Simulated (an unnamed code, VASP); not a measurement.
BeZn3Se4 in VASP and in the unnamed code

Contents of INCAR:

```
SYSTEM = BeZn3Se4
ALGO = Normal
EDIFF = 1E-6
EDIFFG = -0.04
ENCUT = 600
GGA = PE
IBRION = 2
ISIF = 3
ISMEAR = 0
LASPH = .TRUE.
LCHARG = .FALSE.
LREAL = .FALSE.
LWAVE = .FALSE.
NELM = 80
NSW = 90
PREC = Accurate
SIGMA = 0.1
```

KPOINTS

```
k-points
0
G
  4 2 4
  0 0 0
```

POSCAR

```
BeZn3Se4
1.0
    3.8724243600      0.0000000000      0.0000000000
    0.0000000000      7.7448487300      0.0000000000
    0.0000000000      0.0000000000      5.4764350500
Be Zn Se
1 3 4
Direct
    0.5000000000      0.0000000000      0.5000000000
    0.0000000000      0.7500000000      0.0000000000
    0.0000000000      0.2500000000      0.0000000000
    0.5000000000      0.5000000000      0.5000000000
    0.5000000000      0.7500000000      0.7500000000
    0.0000000000      0.0000000000      0.2500000000
    0.5000000000      0.2500000000      0.7500000000
    0.0000000000      0.5000000000      0.2500000000
```

Input for the unnamed code:

```yaml
crystal:
  lattice:
    - [3.87242436, 0.0, 0.0]
    - [0.0, 7.74484873, 0.0]
    - [0.0, 0.0, 5.47643505]
  atoms:
    - { symbol: Be, position: [0.5, 0.0, 0.5] }
    - { symbol: Zn, position: [0.0, 0.75, 0.0] }
    - { symbol: Zn, position: [0.0, 0.25, 0.0] }
    - { symbol: Zn, position: [0.5, 0.5, 0.5] }
    - { symbol: Se, position: [0.5, 0.75, 0.75] }
    - { symbol: Se, position: [0.0, 0.0, 0.25] }
    - { symbol: Se, position: [0.5, 0.25, 0.75] }
    - { symbol: Se, position: [0.0, 0.5, 0.25] }
basis:
  ecutwfc: 420
kpoints:
  mp_grid: { grid: [4, 2, 4] }
hamiltonian:
  xc: pbe
scf:
  occupations: { method: gaussian, width: 0.1 }
  lower_state_search: "off"
output:
  forces: true
  stress: true
  eigenvalues: true
relax:
  adjacent_minimum: "off"
  f_tol: 0.04
  max_steps: 70
  cell: { stress_tol: 0.4 }
```

Alike in both runs: task relaxation of cell and atoms; functional PBE; k mesh 4 × 2 × 4; occupations gaussian, width 0.1 eV; no spin polarisation.

|  | VASP | unnamed code |
| --- | --- | --- |
| version | VASP 6.6.1 | unnamed code |
| potentials or method | VASP PAW PBE potentials, release 64 (Be, Zn, Se) | scalar-relativistic, plane waves, PAW |
| plane-wave cutoff (eV) | 600 | 420 |
| valence electrons in the cell | 62 | 102 |

|  | VASP | unnamed code | unnamed code less VASP |
| --- | --- | --- | --- |
| gap on the k mesh at the Fermi level, each at its own relaxed structure (eV) | 1.64 | 1.65 | +0.015 |
| relaxed volume (Å³/atom) | 21.96 | 21.84 | -0.126 |
| relaxed length of the cell vector where the two differ most in proportion (Å) | 3.962 | 3.949 | -0.0135 |

VASP's potentials hold 62 valence electrons a cell and the unnamed code's 102, so a difference there can come from the potentials and not from the codes.

Wall times: PBE cell relaxation in the unnamed code, 80 s on one thread of AMD EPYC 7R43 (Zen 3). The hosts were shared with other jobs. The unnamed code was a development build.
